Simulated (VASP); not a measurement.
Here is a VASP 6.6.1 calculation.

The input POSCAR:

```
H
1.0
   10.0000000000      0.0000000000      0.0000000000
    0.0000000000     10.0000000000      0.0000000000
    0.0000000000      0.0000000000     10.0000000000
H
2
Direct
    0.5332300000      0.4921800000      0.5199500000
    0.4693700000      0.5120200000      0.4868500000
```

The input INCAR.step1:

```
SYSTEM = H
  ISMEAR = 0
  SIGMA = 0.03
  LWAVE = .TRUE.
  LCHARG = .TRUE.
  ISIF = 0
  NELM = 100
  ALGO = Normal
  PREC = Accurate
  LASPH = .TRUE.
  LREAL = .FALSE.
  EDIFF = 1E-5
  GGA_COMPAT = .FALSE.
  ENCUT = 440
  EFERMI = MIDGAP
  NELMDL = -8
  GGA = PE
```

The input INCAR.step2:

```
SYSTEM = H
  METAGGA = R2SCAN
  ISMEAR = 0
  SIGMA = 0.03
  LWAVE = .FALSE.
  LCHARG = .FALSE.
  ISIF = 0
  NELM = 100
  ALGO = All
  PREC = Accurate
  LASPH = .TRUE.
  LREAL = .FALSE.
  EDIFF = 1E-6
  GGA_COMPAT = .FALSE.
  ENCUT = 440
  EFERMI = MIDGAP
  NELMDL = -8
  LMIXTAU = .TRUE.
  ISTART = 1
  ISEARCH = 1
```

The input KPOINTS:

```
k-points
0
Gamma
  1 1 1
```

Potentials or basis: VASP PAW PBE potentials, release 64 (H).

The run is started by

```console
$ cat potpaw_PBE.64/H/POTCAR > POTCAR
$ cp INCAR.step1 INCAR
$ mpirun -np 1 vasp_gam > vasp.out
$ cp INCAR.step2 INCAR
$ mpirun -np 1 vasp_gam > vasp.out
```

What does it give for the largest force?

0.154 eV/Å.

Predict the gap between the frontier levels.

10.85 eV.

Forces on the atoms (eV/Å):
```
H   -0.132  0.041 -0.068
H    0.132 -0.041  0.068
```

Caveat: the PAW data sets were made with another functional, which shifts forces and pressure a little.

Time and hardware: the r2SCAN single point behind this (2 atoms in its input) took 1.8 min (wall time) on one MPI rank of Intel Xeon Platinum 8259CL (Skylake/Cascade Lake). The host was shared with other jobs.
